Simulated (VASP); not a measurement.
# AgO2 (I4/mcm) in VASP: single point with PBE

Aim: the single point of AgO2 with PBE.

Program: VASP 6.6.1. These are calculated values, not measurements. Logs are shortened: lines on timing, memory, paths and dates and some standing lists are left out, and cuts for length are marked.

**1. The cell of the first run**

The structure is tetragonal, space group I4/mcm (No. 140). Conventional cell: a = 4.894 Å, b = 4.894 Å, c = 6.068 Å, α = 90.00°, β = 90.00°, γ = 90.00°. Within 3.5 Å of Ag (site symmetry 422) lie 16 O at 2.53 to 3.33 Å and 6 Ag at 3.03 to 3.46 Å. O (site symmetry m2m) has 1 O at 1.36 Å within 1.8 Å.

The cell was generated, and may not be a known phase.

**2. Single point, PBE**

INCAR reads:

```
SYSTEM = AgO2
  PREC = Accurate
  ENCUT = 700
  EDIFF = 1E-6
  ISMEAR = 0
  SIGMA = 0.1
  LREAL = .False.
  LASPH = .True.
  NELM = 120
  ALGO = Normal
  ISIF = 2
  LWAVE = .False.
  LCHARG = .False.
  GGA = PE
  NBANDS = 40
  GGA_COMPAT = .False.
```

KPOINTS reads:

```
Automatic mesh
0
Gamma
  10 10 10
  0 0 0
```

POSCAR reads:

```
AgO2
1.0
   -2.4471188163      2.4471188163      3.0341773604
    2.4471188163     -2.4471188163      3.0341773604
    2.4471188163      2.4471188163     -3.0341773604
Ag O
2 4
Direct
    0.2500000000      0.2500000000      0.0000000000
    0.7500000000      0.7500000000      0.0000000000
    0.5980844905      0.0980844905      0.6961689809
    0.0980844905      0.4019155095      0.5000000000
    0.4019155095      0.9019155095      0.3038310191
    0.9019155095      0.5980844905      0.5000000000
```

Potentials or basis: VASP PAW PBE potentials, release 64 (Ag_sv_GW, O).

Launch:

```bash
$ cat potpaw_PBE.64/Ag_sv_GW/POTCAR potpaw_PBE.64/O/POTCAR > POTCAR
$ mpirun -np 1 vasp_std > vasp.out
```

OUTCAR:

```text
SYSTEM = AgO2
   PREC = Accurate
   ENCUT = 700
   EDIFF = 1E-6
   ISMEAR = 0
   LREAL = .False.
   LASPH = .True.
   NELM = 120
   ISIF = 2
   GGA = PE

 ion  position               nearest neighbor table
   1  0.250  0.250  0.000-
   2  0.750  0.750  0.000-
   3  0.598  0.098  0.696-   5 1.36
   4  0.098  0.402  0.500-   6 1.36
   5  0.402  0.902  0.304-   3 1.36
   6  0.902  0.598  0.500-   4 1.36

  LATTYP: Found a body centered tetragonal cell.
 ALAT       =     4.8942376326
 C/A-ratio  =     1.2398978506

  Lattice vectors:

 A1 = (  -2.4471188163,   2.4471188163,   3.0341773604)
 A2 = (   2.4471188163,  -2.4471188163,   3.0341773604)
 A3 = (   2.4471188163,   2.4471188163,  -3.0341773604)

Analysis of symmetry for initial positions (statically):
=====================================================================
 Subroutine PRICEL returns:
 Original cell was already a primitive cell.

 Routine SETGRP: Setting up the symmetry group for a
 body centered tetragonal supercell.

 Subroutine GETGRP returns: Found 16 space group operations
 (whereof  8 operations were pure point group operations)
 out of a pool of 16 trial point group operations.

The static configuration has the point symmetry C_4h.
 The point group associated with its full space group is D_4h.

Analysis of symmetry for dynamics (positions and initial velocities):
=====================================================================
 Subroutine PRICEL returns:
 Original cell was already a primitive cell.

 Routine SETGRP: Setting up the symmetry group for a
 body centered tetragonal supercell.

 Subroutine GETGRP returns: Found 16 space group operations
 (whereof  8 operations were pure point group operations)
 out of a pool of 16 trial point group operations.

The dynamic configuration has the point symmetry C_4h.
 The point group associated with its full space group is D_4h.

 Subroutine INISYM returns: Found 16 space group operations
 (whereof  8 operations are pure point group operations),
 and found     1 'primitive' translations

----------------------------------------------------------------------------------------

                                     Primitive cell

  volume of cell :      72.6794

  direct lattice vectors                    reciprocal lattice vectors
    -2.447118816  2.447118816  3.034177360     0.000000000  0.204321914  0.164789312
     2.447118816 -2.447118816  3.034177360     0.204321914  0.000000000  0.164789312
     2.447118816  2.447118816 -3.034177360     0.204321914  0.204321914  0.000000000

  length of vectors
     4.602500761  4.602500761  4.602500761     0.262493737  0.262493737  0.288954822

  position of ions in fractional coordinates (direct lattice)
     0.250000000  0.250000000  0.000000000
     0.750000000  0.750000000  0.000000000
     0.598084490  0.098084490  0.696168981
     0.098084490  0.401915510  0.500000000
     0.401915510  0.901915510  0.303831019
     0.901915510  0.598084490  0.500000000

  ion indices of the primitive-cell ions
   primitive index   ion index
                 1           1
                 2           2
                 3           3
                 4           4
                 5           5
                 6           6

----------------------------------------------------------------------------------------

 KPOINTS: Automatic mesh

Automatic generation of k-mesh.
 Grid dimensions read from file:
 generate k-points for:   10   10   10

 Generating k-lattice:

  Cartesian coordinates                     Fractional coordinates (reciprocal lattice)
     0.000000000  0.020432191  0.016478931     0.100000000  0.000000000  0.000000000
     0.020432191  0.000000000  0.016478931     0.000000000  0.100000000  0.000000000
     0.020432191  0.020432191  0.000000000     0.000000000  0.000000000  0.100000000

  Length of vectors
     0.026249374  0.026249374  0.028895482

  Shift w.r.t. Gamma in fractional coordinates (k-lattice)
     0.000000000  0.000000000  0.000000000

 Subroutine IBZKPT returns following result:
 ===========================================

 Found    102 irreducible k-points:

 Following reciprocal coordinates:
            Coordinates               Weight
  0.000000  0.000000  0.000000      1.000000
  0.100000 -0.000000  0.000000      8.000000
  0.200000 -0.000000  0.000000      8.000000
  0.300000  0.000000  0.000000      8.000000
  0.400000  0.000000  0.000000      8.000000
  0.500000 -0.000000  0.000000      4.000000
[... 16 lines left out ...]
  0.300000  0.300000  0.000000      8.000000
  0.400000  0.300000  0.000000     16.000000
 [... further k-points ...]
   k-points           NKPTS =    102   k-points in BZ     NKDIM =    102   number of bands    NBANDS=     40
   number of dos      NEDOS =    301   number of ions     NIONS =      6
   total plane-waves  NPLWV =  64000
   dimension x,y,z NGX =    40 NGY =   40 NGZ =   40
   dimension x,y,z NGXF=    80 NGYF=   80 NGZF=   80
   ions per type =               2   4
   NGX,Y,Z   is equivalent  to a cutoff of  14.45, 14.45, 14.45 a.u.
   NGXF,Y,Z  is equivalent  to a cutoff of  28.90, 28.90, 28.90 a.u.
 SYSTEM =  AgO2
   PREC   = accura    normal or accurate (medium, high low for compatibility)
   ISTART =      0    job   : 0-new  1-cont  2-samecut
   ICHARG =      2    charge: 1-file 2-atom 10-const
   ISPIN  =      1    spin polarized calculation?
   LNONCOLLINEAR =      F non collinear calculations
   LSORBIT =      F    spin-orbit coupling
   LASPH  =      T    aspherical Exc in radial PAW
   ENCUT  =  700.0 eV  51.45 Ry    7.17 a.u.   9.93  9.93  9.93*2*pi/ulx,y,z
   NELM   =    120;   NELMIN=  2; NELMDL= -5     # of ELM steps
   EDIFF  = 0.1E-05   stopping-criterion for ELM
   LREAL  =      F    real-space projection
   EDIFFG = 0.1E-04   stopping-criterion for IOM
   NSW    =      0    number of steps for IOM
   IBRION =     -1    ionic relax: 0-MD 1-quasi-New 2-CG
   NFREE  =      0    steps in history (QN), initial steepest desc. (CG)
   ISIF   =      2    stress and relaxation
   ISYM   =      2    0-nonsym 1-usesym 2-fastsym
   POTIM  = 0.5000    time-step for ionic-motion
   TEBEG  =    0.0;   TEEND  =   0.0 temperature during run
   PSTRESS=    0.0 pullay stress
   NELECT =      62.0000    total number of electrons
   NUPDOWN=      -1.0000    fix difference up-down
   EMIN   =  10.00;   EMAX   =-10.00  energy-range for DOS
   EFERMI =   0.00;   METHOD = LEGACY
   ISMEAR =     0;   SIGMA  =   0.10  broadening in eV -4-tet -1-fermi 0-gaus
   EFERMI_NEDOS =   21; number of points for ismear=-14 and -15
   IALGO  =     38    algorithm
   IMIX   =      4    mixing-type and parameters
     AMIX     =   0.40;   BMIX     =  1.00
     AMIX_MAG =   1.60;   BMIX_MAG =  1.00
  volume/ion in A,a.u.               =      12.11        81.74
  Fermi-wavevector in a.u.,A,eV,Ry     =   1.552631  2.934048 32.799080  2.410664
  Thomas-Fermi vector in A             =   2.656979
   LORBIT       =      0    0 simple, 1 ext, 2 COOP (PROOUT), +10 PAW based schemes
   GGA     = PE    functional components
   LHFCALC =     F    Hartree Fock is set to
   AEXX    =    0.0000 exact exchange contribution
   IVDW    =     0    specifies the selected vdW correction
   LEPSILON=     F    determine dielectric tensor
   LRPA    =     F    only Hartree local field effects (RPA)
 non-spin polarized calculation
 Gauss-broadening in eV      SIGMA  =   0.10
  energy-cutoff  :      700.00
  volume of cell :       72.68
 maximum number of plane-waves:      3081
   NGX = 19   NGY = 19   NGZ = 19

 number of electron      62.0000006 magnetization

 Free energy of the ion-electron system (eV)
  ---------------------------------------------------
  ext. energy  EPLUGINS =         0.00000000
  ---------------------------------------------------
  free energy    TOTEN  =       -20.22346603 eV

  energy without entropy =      -20.19182286  energy(sigma->0) =      -20.20764445

 E-fermi :   3.9509     XC(G=0): -11.2950

 val. band max:        3.9506190286   @ k =  -0.3000   0.4000   0.1000
 cond. band min:       3.9513103314   @ k =  -0.3000   0.4000   0.2000
 fundamental gap:      0.0006913029
 Fermi energy:         3.9508832121

 k-point     1 :       0.0000    0.0000    0.0000
  band No.  band energies     occupation
      1     -86.5271      2.00000
      2     -86.5236      2.00000
      3     -50.0796      2.00000
      4     -50.0326      2.00000
      5     -50.0277      2.00000
      6     -50.0277      2.00000
[... 32 lines left out ...]
     39      13.3606      0.00000
     40      16.7692      0.00000

 k-point     2 :       0.1000   -0.0000    0.0000
  band No.  band energies     occupation
      1     -86.5270      2.00000
      2     -86.5237      2.00000
      3     -50.0785      2.00000
      4     -50.0338      2.00000
      5     -50.0276      2.00000
      6     -50.0276      2.00000
[... 32 lines left out ...]
     39      13.5794      0.00000
     40      16.0699      0.00000

 k-point     3 :       0.2000   -0.0000    0.0000
  band No.  band energies     occupation
      1     -86.5268      2.00000
      2     -86.5240      2.00000
      3     -50.0752      2.00000
      4     -50.0371      2.00000
      5     -50.0274      2.00000
      6     -50.0274      2.00000
[... 32 lines left out ...]
     39      14.2646      0.00000
     40      15.4335      0.00000

 k-point     4 :       0.3000    0.0000    0.0000
  band No.  band energies     occupation
      1     -86.5264      2.00000
      2     -86.5244      2.00000
      3     -50.0700      2.00000
      4     -50.0424      2.00000
      5     -50.0270      2.00000
      6     -50.0270      2.00000
[... 32 lines left out ...]
     39      14.8963      0.00000
     40      14.9558      0.00000
[... 772 lines left out ...]
     39      13.4912      0.00000
     40      14.6807      0.00000

 k-point    23 :       0.3000    0.3000    0.0000
  band No.  band energies     occupation
      1     -86.5257      2.00000
      2     -86.5250      2.00000
      3     -50.0640      2.00000
      4     -50.0485      2.00000
      5     -50.0310      2.00000
      6     -50.0269      2.00000
[... 32 lines left out ...]
     39      14.4218      0.00000
     40      15.3753      0.00000

 k-point    24 :       0.4000    0.3000    0.0000
  band No.  band energies     occupation
      1     -86.5261      2.00000
      2     -86.5246      2.00000
      3     -50.0706      2.00000
      4     -50.0419      2.00000
      5     -50.0315      2.00000
      6     -50.0275      2.00000
[... 32 lines left out ...]
     39      13.7013      0.00000
     40      16.1849      0.00000

 [... further k-points ...]

------------------------ aborting loop because EDIFF is reached ----------------------------------------

  FORCE on cell =-STRESS in cart. coord.  units (eV):
  Direction    XX          YY          ZZ          XY          YZ          ZX
  --------------------------------------------------------------------------------------
  -------------------------------------------------------------------------------------
  Total        0.2552336      0.2552336     -0.2094835      0.0000000      0.0000000      0.0000000
  in kB        5.6264876      5.6264876     -4.6179510      0.0000000      0.0000000      0.0000000
  external PRESSURE =       2.2116747 kB  Pullay stress =       0.0000000 kB

 VOLUME and BASIS-vectors are now :
 -----------------------------------------------------------------------------
  energy-cutoff  :      700.00
  volume of cell :       72.68
      direct lattice vectors                 reciprocal lattice vectors
    -2.447118816  2.447118816  3.034177360     0.000000000  0.204321914  0.164789312
     2.447118816 -2.447118816  3.034177360     0.204321914  0.000000000  0.164789312
     2.447118816  2.447118816 -3.034177360     0.204321914  0.204321914  0.000000000

 POSITION                                       TOTAL-FORCE (eV/Angst)
 -----------------------------------------------------------------------------------
      0.00000      0.00000      1.51709         0.000000     -0.000000     -0.000000
      0.00000      0.00000      4.55127         0.000000     -0.000000     -0.000000
      0.48005      2.92717      0.00000         0.241392      0.241392      0.000000
      1.96707      0.48005      0.00000        -0.241392      0.241392     -0.000000
      1.96707     -0.48005      3.03418        -0.241392     -0.241392     -0.000000
      0.48005      1.96707      3.03418         0.241392     -0.241392     -0.000000
 -----------------------------------------------------------------------------------
    total drift:                               -0.000000     -0.000000      0.000000

  FREE ENERGIE OF THE ION-ELECTRON SYSTEM (eV)
  ---------------------------------------------------
  free  energy   TOTEN  =       -20.2234660271 eV

  energy  without entropy=      -20.1918228632  energy(sigma->0) =      -20.20764445
```

Wall time 13 min (1 thread of AMD EPYC 7R43 (Zen 3), shared host); peak memory 0.5 GiB.

What came out:

```yaml
Free_energy: -20.2235 eV
Pressure: 0.2 GPa
Largest_force: 0.341 eV/Å
Band_gap_on_the_k_mesh: zero (bands 31 and 32 overlap by 0.31 eV)
```

Forces in eV/Å, atoms in the order of the input:
```
Ag   0.000  0.000  0.000
Ag   0.000  0.000  0.000
O    0.241  0.241  0.000
O   -0.241  0.241  0.000
O   -0.241 -0.241  0.000
O    0.241 -0.241  0.000
```

Stress tensor (GPa, compression positive):
```
 0.56  0.00  0.00
 0.00  0.56  0.00
 0.00  0.00 -0.46
```

Levels at points of the mesh, in eV from the Fermi level:
```csv
k point,band 28,band 29,band 30,band 31,band 32,band 33,band 34,band 35
"(0.00, 0.00, 0.00)",-1.97,-1.76,-1.00,-1.00,0.58,1.89,6.47,6.47
"(0.50, 0.00, 0.00)",-2.35,-0.56,-0.56,-0.16,-0.16,3.64,3.64,6.68
"(0.50, 0.50, 0.00)",-1.86,-1.09,-0.63,0.11,0.72,3.25,5.57,5.83
"(0.50, 0.50, 0.50)",-2.03,-1.85,-0.09,0.11,0.11,5.19,5.26,5.26
```
